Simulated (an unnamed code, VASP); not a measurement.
## ScOs3: VASP beside the unnamed code

The input INCAR:

```
PREC = Accurate
ENCUT = 520
EDIFF = 1E-7
ISMEAR = 1
SIGMA = 0.0694
LREAL = F
LASPH = T
NELM = 150
ALGO = Normal
ISIF = 2
LWAVE = F
LCHARG = F
ISPIN = 2
MAGMOM = 0 0 0 0 0 0 0 0
LORBIT = 11
LMAXMIX = 4
GGA = PE
NBANDS = 49
```

Contents of KPOINTS:

```
regular mesh
0
Gamma
  4 4 4
```

File POSCAR:

```
ScOs3
1.0
    5.5151460000      0.0000000000      0.0000000000
   -2.7575730000      4.7762620000      0.0000000000
    0.0000000000      0.0000000000      4.5047300000
Os Sc
6 2
Direct
    0.8390000000      0.6780000000      0.2500000000
    0.1610000000      0.8390000000      0.7500000000
    0.3220000000      0.1610000000      0.2500000000
    0.1610000000      0.3220000000      0.7500000000
    0.8390000000      0.1610000000      0.2500000000
    0.6780000000      0.8390000000      0.7500000000
    0.3333000000      0.6667000000      0.2500000000
    0.6666000000      0.3333000000      0.7500000000
```

Input for the unnamed code:

```yaml
crystal:
  lattice:
    - [5.515146, 0.0, 0.0]
    - [-2.757573, 4.776262, 0.0]
    - [0.0, 0.0, 4.50473]
  atoms:
    - { symbol: Os, position: [0.839, 0.678, 0.25] }
    - { symbol: Os, position: [0.161, 0.839, 0.75] }
    - { symbol: Os, position: [0.322, 0.161, 0.25] }
    - { symbol: Os, position: [0.161, 0.322, 0.75] }
    - { symbol: Os, position: [0.839, 0.161, 0.25] }
    - { symbol: Os, position: [0.678, 0.839, 0.75] }
    - { symbol: Sc, position: [0.3333, 0.6667, 0.25] }
    - { symbol: Sc, position: [0.6666, 0.3333, 0.75] }
kpoints:
  mp_grid: { grid: [4, 4, 4], shift: [0, 0, 0] }
magnetization:
  spin_polarized: true
scf:
  occupations: { method: cold, width: 0.0694 }
hamiltonian:
  pseudopotentials: { kind: paw }
  xc: pbe
basis:
  ecutwfc: 420
output:
  forces: true
  stress: true
  eigenvalues: true
```

Alike in both runs: task single point; functional PBE; k mesh 4 × 4 × 4; collinear spin.

|  | VASP | unnamed code |
| --- | --- | --- |
| version | VASP 6.6.1 | unnamed code |
| potentials or method | VASP PAW PBE potentials, release 64 (Os, Sc_sv) | PAW plane waves |
| plane-wave cutoff (eV) | 520 | 420 |
| occupations | methfessel-paxton of order 1, width 0.0694 eV | cold, width 0.0694 eV |
| valence electrons in the cell | 70 | 118 |

```tsv
	VASP	unnamed code	unnamed code less VASP
gap on the k mesh at the Fermi level (eV)	none	none	-
pressure (GPa)	12.5	12.1	-0.46
traceless stress, the component that is largest in VASP (GPa)	-2.53	-2.78	-0.251
rms of the force components (eV/Å)	0.551	0.555	+0.0034
```

Atom by atom the forces differ by 0.003 eV/Å (rms over components). A gap of «none» marks a metal or a gap that the smearing closes. VASP's potentials hold 70 valence electrons a cell and the unnamed code's 118, so a difference there can come from the potentials and not from the codes. The unnamed code's warnings: no starting moments, stability check not made.

Neither program's run includes spin-orbit coupling.

Cost of the runs:

|  | VASP | unnamed code |
| --- | --- | --- |
| wall time | not given | 38 s |
| run on | 1 core | 1 thread |
| processor | Intel Xeon 8259CL | Arm Neoverse V1 |
| launch command | `mpirun -np 1 vasp_std > vasp.out` | `dft run input.yaml --threads 1 --pin off --max-ram 2560MiB --backend cpu --events-out ev --progress --plain --runs-dir out` |

Each run was timed once on a shared host, so it is rough. A time includes anything else that the run computed. The unnamed code was a development build.
